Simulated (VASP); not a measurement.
# NaCl in VASP: a series of runs

NaCl is run at these levels: PBE, r2SCAN; tasks: single point.

Everything below comes from runs of VASP 6.6.1. Logs are shortened: lines on timing, memory, paths and dates and some standing lists are left out, and cuts for length are marked.

**1. The cell of the first run**

It takes space group I4/mmm (No. 139, tetragonal). Conventional cell: a = 3.964 Å, b = 3.964 Å, c = 5.718 Å, α = 90.00°, β = 90.00°, γ = 90.00°. Na (site symmetry 4/mmm) has 6 Cl at 2.80 to 2.86 Å within 3.7 Å. Within 3.7 Å of Cl (site symmetry 4/mmm) lie 6 Na at 2.80 to 2.86 Å.

**2. Single point, PBE (uniaxial x strain +2.0%)**

INCAR

```
SYSTEM = NaCl
  PREC = Accurate
  ENCUT = 520
  EDIFF = 1E-6
  ISMEAR = -1
  SIGMA = 0.02
  LREAL = .False.
  LASPH = .True.
  NELM = 100
  ALGO = Normal
  ISIF = 2
  LWAVE = .False.
  LCHARG = .False.
  GGA = PE
  NBANDS = 14
```

KPOINTS

```
Automatic mesh
0
Gamma
  8 8 8
  0 0 0
```

POSCAR

```
NaCl
1.0
    0.0000000000      2.8026988303      2.8026988303
    2.8587528070      0.0000000000      2.8026988303
    2.8587528070      2.8026988303      0.0000000000
Na Cl
1 1
Direct
    0.0000000000      0.0000000000      0.0000000000
    0.5000000000      0.5000000000      0.5000000000
```

Potentials or basis: VASP PAW PBE potentials, release 64 (Na_pv, Cl).

On the command line:

```bash
$ cat potpaw_PBE.64/Na_pv/POTCAR potpaw_PBE.64/Cl/POTCAR > POTCAR
$ mpirun -np 1 vasp_std > vasp.out
```

OUTCAR:

```text
SYSTEM = NaCl
   PREC = Accurate
   ENCUT = 520
   EDIFF = 1E-6
   ISMEAR = -1
   LREAL = .False.
   LASPH = .True.
   NELM = 100
   ISIF = 2
   GGA = PE

 ion  position               nearest neighbor table
   1  0.000  0.000  0.000-
   2  0.500  0.500  0.500-

  LATTYP: Found a body centered tetragonal cell.
 ALAT       =     3.9636146971
 C/A-ratio  =     1.4424978337

  Lattice vectors:

 A1 = (   2.8587528070,   0.0000000000,   2.8026988303)
 A2 = (   2.8587528070,   0.0000000000,  -2.8026988303)
 A3 = (  -2.8587528070,   2.8026988303,   0.0000000000)

Analysis of symmetry for initial positions (statically):
=====================================================================
 Subroutine PRICEL returns:
 Original cell was already a primitive cell.

 Routine SETGRP: Setting up the symmetry group for a
 body centered tetragonal supercell.

 Subroutine GETGRP returns: Found 16 space group operations
 (whereof 16 operations were pure point group operations)
 out of a pool of 16 trial point group operations.

The static configuration has the point symmetry D_4h.

Analysis of symmetry for dynamics (positions and initial velocities):
=====================================================================
 Subroutine PRICEL returns:
 Original cell was already a primitive cell.

 Routine SETGRP: Setting up the symmetry group for a
 body centered tetragonal supercell.

 Subroutine GETGRP returns: Found 16 space group operations
 (whereof 16 operations were pure point group operations)
 out of a pool of 16 trial point group operations.

The dynamic configuration has the point symmetry D_4h.

 Subroutine INISYM returns: Found 16 space group operations
 (whereof 16 operations are pure point group operations),
 and found     1 'primitive' translations

----------------------------------------------------------------------------------------

                                     Primitive cell

  volume of cell :      44.9117

  direct lattice vectors                    reciprocal lattice vectors
     0.000000000  2.802698830  2.802698830    -0.174901446  0.178399475  0.178399475
     2.858752807  0.000000000  2.802698830     0.174901446 -0.178399475  0.178399475
     2.858752807  2.802698830  0.000000000     0.174901446  0.178399475 -0.178399475

  length of vectors
     3.963614697  4.003447058  4.003447058     0.306990653  0.306990653  0.306990653

  position of ions in fractional coordinates (direct lattice)
     0.000000000  0.000000000  0.000000000
     0.500000000  0.500000000  0.500000000

  ion indices of the primitive-cell ions
   primitive index   ion index
                 1           1
                 2           2

----------------------------------------------------------------------------------------

 KPOINTS: Automatic mesh

Automatic generation of k-mesh.
 Grid dimensions read from file:
 generate k-points for:    8    8    8

 Generating k-lattice:

  Cartesian coordinates                     Fractional coordinates (reciprocal lattice)
    -0.021862681  0.022299934  0.022299934     0.125000000  0.000000000  0.000000000
     0.021862681 -0.022299934  0.022299934     0.000000000  0.125000000  0.000000000
     0.021862681  0.022299934 -0.022299934     0.000000000  0.000000000  0.125000000

  Length of vectors
     0.038373832  0.038373832  0.038373832

  Shift w.r.t. Gamma in fractional coordinates (k-lattice)
     0.000000000  0.000000000  0.000000000

 Subroutine IBZKPT returns following result:
 ===========================================

 Found     59 irreducible k-points:

 Following reciprocal coordinates:
            Coordinates               Weight
  0.000000  0.000000  0.000000      1.000000
  0.125000  0.000000  0.000000      8.000000
  0.250000  0.000000  0.000000      8.000000
  0.375000  0.000000  0.000000      8.000000
  0.500000  0.000000  0.000000      4.000000
  0.125000  0.125000  0.000000      4.000000
[... 16 lines left out ...]
  0.250000  0.125000  0.125000      4.000000
  0.375000  0.125000  0.125000      8.000000
 [... further k-points ...]
   k-points           NKPTS =     59   k-points in BZ     NKDIM =     59   number of bands    NBANDS=     14
   number of dos      NEDOS =    301   number of ions     NIONS =      2
   total plane-waves  NPLWV =  27000
   dimension x,y,z NGX =    30 NGY =   30 NGZ =   30
   dimension x,y,z NGXF=    60 NGYF=   60 NGZF=   60
   ions per type =               1   1
   NGX,Y,Z   is equivalent  to a cutoff of  12.58, 12.46, 12.46 a.u.
   NGXF,Y,Z  is equivalent  to a cutoff of  25.17, 24.92, 24.92 a.u.
 SYSTEM =  NaCl
   PREC   = accura    normal or accurate (medium, high low for compatibility)
   ISTART =      0    job   : 0-new  1-cont  2-samecut
   ICHARG =      2    charge: 1-file 2-atom 10-const
   ISPIN  =      1    spin polarized calculation?
   LNONCOLLINEAR =      F non collinear calculations
   LSORBIT =      F    spin-orbit coupling
   LASPH  =      T    aspherical Exc in radial PAW
   ENCUT  =  520.0 eV  38.22 Ry    6.18 a.u.   7.37  7.44  7.44*2*pi/ulx,y,z
   NELM   =    100;   NELMIN=  2; NELMDL= -5     # of ELM steps
   EDIFF  = 0.1E-05   stopping-criterion for ELM
   LREAL  =      F    real-space projection
   EDIFFG = 0.1E-04   stopping-criterion for IOM
   NSW    =      0    number of steps for IOM
   IBRION =     -1    ionic relax: 0-MD 1-quasi-New 2-CG
   NFREE  =      0    steps in history (QN), initial steepest desc. (CG)
   ISIF   =      2    stress and relaxation
   ISYM   =      2    0-nonsym 1-usesym 2-fastsym
   POTIM  = 0.5000    time-step for ionic-motion
   TEBEG  =    0.0;   TEEND  =   0.0 temperature during run
   PSTRESS=    0.0 pullay stress
   NELECT =      14.0000    total number of electrons
   NUPDOWN=      -1.0000    fix difference up-down
   EMIN   =  10.00;   EMAX   =-10.00  energy-range for DOS
   EFERMI =   0.00;   METHOD = LEGACY
   ISMEAR =    -1;   SIGMA  =   0.02  broadening in eV -4-tet -1-fermi 0-gaus
   EFERMI_NEDOS =   21; number of points for ismear=-14 and -15
   IALGO  =     38    algorithm
   IMIX   =      4    mixing-type and parameters
     AMIX     =   0.40;   BMIX     =  1.00
     AMIX_MAG =   1.60;   BMIX_MAG =  1.00
  volume/ion in A,a.u.               =      22.46       151.54
  Fermi-wavevector in a.u.,A,eV,Ry     =   1.110021  2.097635 16.764359  1.232146
  Thomas-Fermi vector in A             =   2.246567
   LORBIT       =      0    0 simple, 1 ext, 2 COOP (PROOUT), +10 PAW based schemes
   GGA     = PE    functional components
   LHFCALC =     F    Hartree Fock is set to
   AEXX    =    0.0000 exact exchange contribution
   IVDW    =     0    specifies the selected vdW correction
   LEPSILON=     F    determine dielectric tensor
   LRPA    =     F    only Hartree local field effects (RPA)
 non-spin polarized calculation
  energy-cutoff  :      520.00
  volume of cell :       44.91
 maximum number of plane-waves:      1243
 NGX is ok and might be reduce to    30

 number of electron      13.9999998 magnetization

 Free energy of the ion-electron system (eV)
  ---------------------------------------------------
  ext. energy  EPLUGINS =         0.00000000
  ---------------------------------------------------
  free energy    TOTEN  =        -6.77346355 eV

  energy without entropy =       -6.77346355  energy(sigma->0) =       -6.77346355

 E-fermi :  -0.2386     XC(G=0):  -8.1600

 val. band max:       -0.7303201205   @ k =   0.0000   0.0000   0.0000
 cond. band min:       4.3624188052   @ k =   0.0000   0.0000   0.0000
 fundamental gap:      5.0927389258
 Fermi energy:        -0.2386123329

 k-point     1 :       0.0000    0.0000    0.0000
  band No.  band energies     occupation
      1     -21.5619      2.00000
      2     -21.5587      2.00000
      3     -21.5587      2.00000
      4     -13.3958      2.00000
      5      -0.7448      2.00000
      6      -0.7448      2.00000
      7      -0.7303      2.00000
      8       4.3624      0.00000
      9      10.2825      0.00000
     10      10.4312      0.00000
     11      10.4312      0.00000
     12      12.4168      0.00000
     13      12.6590      0.00000
     14      14.1453      0.00000

 k-point     2 :       0.1250    0.0000    0.0000
  band No.  band energies     occupation
      1     -21.5646      2.00000
      2     -21.5607      2.00000
      3     -21.5590      2.00000
      4     -13.3490      2.00000
      5      -1.1076      2.00000
      6      -0.7826      2.00000
      7      -0.7781      2.00000
      8       4.8575      0.00000
      9       9.8371      0.00000
     10      10.5187      0.00000
     11      10.6283      0.00000
     12      12.1743      0.00000
     13      12.3773      0.00000
     14      15.0528      0.00000

 k-point     3 :       0.2500    0.0000    0.0000
  band No.  band energies     occupation
      1     -21.5745      2.00000
      2     -21.5621      2.00000
      3     -21.5596      2.00000
      4     -13.2327      2.00000
      5      -1.8334      2.00000
      6      -0.8793      2.00000
      7      -0.8712      2.00000
      8       5.8337      0.00000
      9       9.2715      0.00000
     10      10.5685      0.00000
     11      10.7473      0.00000
     12      12.4530      0.00000
     13      12.5313      0.00000
     14      14.8712      0.00000
[... 324 lines left out ...]
 k-point    23 :       0.2500    0.1250    0.1250
  band No.  band energies     occupation
      1     -21.5687      2.00000
      2     -21.5642      2.00000
      3     -21.5588      2.00000
      4     -13.2776      2.00000
      5      -1.5155      2.00000
      6      -0.9381      2.00000
      7      -0.8083      2.00000
      8       5.5311      0.00000
      9       9.3021      0.00000
     10      10.5607      0.00000
     11      10.9734      0.00000
     12      11.6519      0.00000
     13      12.7167      0.00000
     14      15.9048      0.00000

 k-point    24 :       0.3750    0.1250    0.1250
  band No.  band energies     occupation
      1     -21.5779      2.00000
      2     -21.5658      2.00000
      3     -21.5594      2.00000
      4     -13.1615      2.00000
      5      -2.0787      2.00000
      6      -1.1264      2.00000
      7      -0.8962      2.00000
      8       6.4754      0.00000
      9       9.0114      0.00000
     10      10.1120      0.00000
     11      10.9112      0.00000
     12      12.1217      0.00000
     13      13.8864      0.00000
     14      15.5968      0.00000

 [... further k-points ...]
[... 5 lines left out ...]
  --------------------------------------------------------------------------------------
  -------------------------------------------------------------------------------------
  Total        0.0495910      0.2745452      0.2745452      0.0000000      0.0000000      0.0000000
  in kB        1.7691053      9.7941107      9.7941107      0.0000000      0.0000000      0.0000000
  external PRESSURE =       7.1191089 kB  Pullay stress =       0.0000000 kB

 VOLUME and BASIS-vectors are now :
 -----------------------------------------------------------------------------
  energy-cutoff  :      520.00
  volume of cell :       44.91
      direct lattice vectors                 reciprocal lattice vectors
     0.000000000  2.802698830  2.802698830    -0.174901446  0.178399475  0.178399475
     2.858752807  0.000000000  2.802698830     0.174901446 -0.178399475  0.178399475
     2.858752807  2.802698830  0.000000000     0.174901446  0.178399475 -0.178399475

 POSITION                                       TOTAL-FORCE (eV/Angst)
 -----------------------------------------------------------------------------------
      0.00000      0.00000      0.00000         0.000000     -0.000000      0.000000
      2.85875      2.80270      2.80270         0.000000      0.000000     -0.000000
 -----------------------------------------------------------------------------------
    total drift:                               -0.000000      0.000000      0.000000

  FREE ENERGIE OF THE ION-ELECTRON SYSTEM (eV)
  ---------------------------------------------------
  free  energy   TOTEN  =        -6.7734635545 eV

  energy  without entropy=       -6.7734635545  energy(sigma->0) =       -6.77346355
```

Wall time 17 s (1 thread of AMD EPYC 9R45 (Zen 5), shared host); peak memory 0.15 GiB.

What came out:

```yaml
Free_energy: -6.7735 eV
Pressure: 0.7 GPa
Band_gap_on_the_k_mesh: 5.09 eV
```

Caveat: the cell differs from its parent crystal (uniaxial x strain +2.0%). A k mesh can miss the band edges.

**3. Single point, PBE (epitaxial 111 strain +2.0%)**

INCAR

```
SYSTEM = NaCl
PREC = Accurate
ENCUT = 520
EDIFF = 1E-6
ISMEAR = -1
SIGMA = 0.02
LREAL = .FALSE.
LASPH = .TRUE.
NELM = 60
ALGO = Normal
ISIF = 2
LWAVE = .FALSE.
LCHARG = .TRUE.
GGA = PE
LELF = .TRUE.
LVHAR = .TRUE.
NBANDS = 14
```

KPOINTS

```
regular mesh
0
G
  8 8 8
  0 0 0
```

POSCAR

```
NaCl
1.0
   -0.0660880332      2.7926647738      2.7926647738
    2.7926647738     -0.0660880332      2.7926647738
    2.7926647738      2.7926647738     -0.0660880332
Na Cl
1 1
Direct
    0.0000000000      0.0000000000      0.0000000000
    0.5000000000      0.5000000000      0.5000000000
```

Potentials or basis: VASP PAW PBE potentials, release 64 (Na_pv, Cl).

On the command line:

```bash
$ cat potpaw_PBE.64/Na_pv/POTCAR potpaw_PBE.64/Cl/POTCAR > POTCAR
$ mpirun -np 1 vasp_std > vasp.out
```

It took 20 s on 1 thread of AMD EPYC 9R45 (Zen 5), shared host; peak memory 0.15 GiB.

The run converged. Its results:

* Free energy: -6.7730 eV
* Pressure: 0.6 GPa
* Band gap on the k mesh: 5.00 eV

Stress tensor (GPa, compression positive):
```
0.57 0.28 0.28
0.28 0.57 0.28
0.28 0.28 0.57
```

Levels at points of the mesh, in eV from the valence-band top:
```
           k point  band 4  band 5  band 6  band 7  band 8  band 9  band 10  band 11
(0.00, 0.00, 0.00)  -12.73   -0.12   -0.12    0.00    5.00   10.87    10.87    11.37
(0.50, 0.00, 0.00)  -12.41   -2.00   -0.36   -0.28    7.20   10.40    10.80    11.10
(0.50, 0.50, 0.00)  -12.35   -1.73   -0.74   -0.61    7.41    8.02    11.18    14.50
(0.50, 0.50, 0.50)  -12.37   -1.96   -0.42   -0.42    7.10   10.68    10.68    10.74
```

Caveat: the cell differs from its parent crystal (epitaxial 111 strain +2.0%). A k mesh can miss the band edges.

[end of part 1 of 2]
